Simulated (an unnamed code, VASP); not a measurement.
Ga7PdN8 in VASP and in the unnamed code

Contents of INCAR:

```
SYSTEM = Ga7PdN8
PREC = Accurate
ENCUT = 700
EDIFF = 1E-6
ISMEAR = 0
SIGMA = 0.05
LREAL = Auto
LASPH = .TRUE.
NELM = 200
ALGO = Normal
ISIF = 2
LWAVE = .FALSE.
LCHARG = .FALSE.
ISPIN = 2
MAGMOM = 0.37 0 0 0 0 0 0 0 0.18 0.01 0.01 0.01 0.04 0.04 0.04 0
LORBIT = 11
LMAXMIX = 4
LDAU = .TRUE.
LDAUTYPE = 2
LDAUL = 2 -1 -1
LDAUU = 2 0 0
LDAUJ = 0 0 0
LDAUPRINT = 1
GGA = PS
NBANDS = 92
GGA_COMPAT = .FALSE.
```

File KPOINTS:

```
Automatic mesh
0
G
  3 3 3
  0 0 0
```

The input POSCAR:

```
Ga7PdN8
1.0
    6.3800000000      0.0000000000      0.0000000000
   -3.1900000000      5.5252421000      0.0000000000
    0.0000000000      0.0000000000      5.1890000000
Pd Ga N
1 7 8
Direct
    0.3333333333      0.1666666667      0.9970661367
    0.3367868153      0.6683934076      0.0013916944
    0.8316065924      0.1632131847      0.0013916944
    0.8316065924      0.6683934076      0.0013916944
    0.1645381660      0.3354618340      0.4974567470
    0.1645381660      0.8290763319      0.4974567470
    0.6709236681      0.3354618340      0.4974567470
    0.6666666667      0.8333333333      0.4986304684
    0.3333333333      0.1666666667      0.4037776122
    0.3349280613      0.6674640307      0.3738691721
    0.8325359693      0.1650719387      0.3738691721
    0.8325359693      0.6674640307      0.3738691721
    0.1551430545      0.3448569455      0.8695298536
    0.1551430545      0.8102861089      0.8695298536
    0.6897138911      0.3448569455      0.8695298536
    0.6666666667      0.8333333333      0.8737833818
```

Input for the unnamed code:

```yaml
crystal:
  lattice:
    - [6.38, 0.0, 0.0]
    - [-3.19, 5.5252421, 0.0]
    - [0.0, 0.0, 5.189]
  atoms:
    - { symbol: Pd, position: [0.3333333333, 0.1666666667, 0.9970661367], spin: 1.5 }
    - { symbol: Ga, position: [0.3367868153, 0.6683934076, 0.0013916944] }
    - { symbol: Ga, position: [0.8316065924, 0.1632131847, 0.0013916944] }
    - { symbol: Ga, position: [0.8316065924, 0.6683934076, 0.0013916944] }
    - { symbol: Ga, position: [0.164538166, 0.335461834, 0.497456747] }
    - { symbol: Ga, position: [0.164538166, 0.8290763319, 0.497456747] }
    - { symbol: Ga, position: [0.6709236681, 0.335461834, 0.497456747] }
    - { symbol: Ga, position: [0.6666666667, 0.8333333333, 0.4986304684] }
    - { symbol: "N", position: [0.3333333333, 0.1666666667, 0.4037776122] }
    - { symbol: "N", position: [0.3349280613, 0.6674640307, 0.3738691721] }
    - { symbol: "N", position: [0.8325359693, 0.1650719387, 0.3738691721] }
    - { symbol: "N", position: [0.8325359693, 0.6674640307, 0.3738691721] }
    - { symbol: "N", position: [0.1551430545, 0.3448569455, 0.8695298536] }
    - { symbol: "N", position: [0.1551430545, 0.8102861089, 0.8695298536] }
    - { symbol: "N", position: [0.6897138911, 0.3448569455, 0.8695298536] }
    - { symbol: "N", position: [0.6666666667, 0.8333333333, 0.8737833818] }
basis:
  ecutwfc: 420
  ecutrho_ratio: 4
kpoints:
  mp_grid: { grid: [3, 3, 3] }
hamiltonian:
  xc: pbesol
  hubbard: { sites: [{ site: 0, l: d, u_eff: 2.0 }] }
scf:
  occupations: { method: gaussian, width: 0.05 }
  lower_state_search: "off"
  max_iter: 150
output:
  forces: true
  stress: true
  eigenvalues: true
  populations: true
  hubbard: { sites: [{ site: 0, l: d }] }
magnetization:
  spin_polarized: true
  initial_magnetization: 1.5
  spin_locking: { lock_magnetization: soft, n_iters: 12 }
```

Alike in both runs: task single point; functional PBEsol; k mesh 3 × 3 × 3; occupations gaussian, width 0.05 eV; collinear spin; Hubbard terms Pd d U = 2.0 eV.

|  | VASP | unnamed code |
| --- | --- | --- |
| version | VASP 6.6.1 | unnamed code |
| potentials or method | VASP PAW PBE potentials, release 64 (Pd_sv_GW, Ga_d, N) | scalar-relativistic, plane waves, PAW |
| plane-wave cutoff (eV) | 700 | 420 |
| valence electrons in the cell | 149 | 149 |

```tsv
	VASP	unnamed code	unnamed code less VASP
gap on the k mesh at the Fermi level (eV)	none	none	-
pressure (GPa)	2.9	3.7	+0.79
traceless stress, the component that is largest in VASP (GPa)	-0.93	0.84	+1.771
rms of the force components (eV/Å)	0.154	0.009	-0.1451
net moment per atom (μB)	0.00	0.06	+0.058
size of the moment on the site where the two differ most (μB)	0.00	0.37	+0.366
```

VASP's potentials were made for PBE, not for PBEsol. Site moments also hang on the region over which each program counts them. The programs project onto different local orbitals, so the same U acts differently, and such runs can settle in different states. Atom by atom the forces differ by 0.156 eV/Å (rms over components). A gap of «none» marks a metal or a gap that the smearing closes. The unnamed code's warnings: filled band counts differ across k points, stress scf threshold loose.

The k mesh is coarse, so the values compare programs but aren't converged.

Cost of the runs:

|  | VASP | unnamed code |
| --- | --- | --- |
| wall time | not given | 21 s |
| run on | 1 core | 4 threads |
| processor | Intel Xeon Platinum 8488C (Sapphire Rapids) | Arm Neoverse V2 |
| launch command | `mpirun -np 1 vasp_std > vasp.out` | `dft run input.yaml --threads 4 --pin off --max-ram 8192MiB --backend cpu --events-out ev --progress --plain --runs-dir out` |

Each time is that of a single run on a shared host, so it is rough. A time includes anything else that the run computed. The unnamed code was a development build. These times show the scale of the cost.
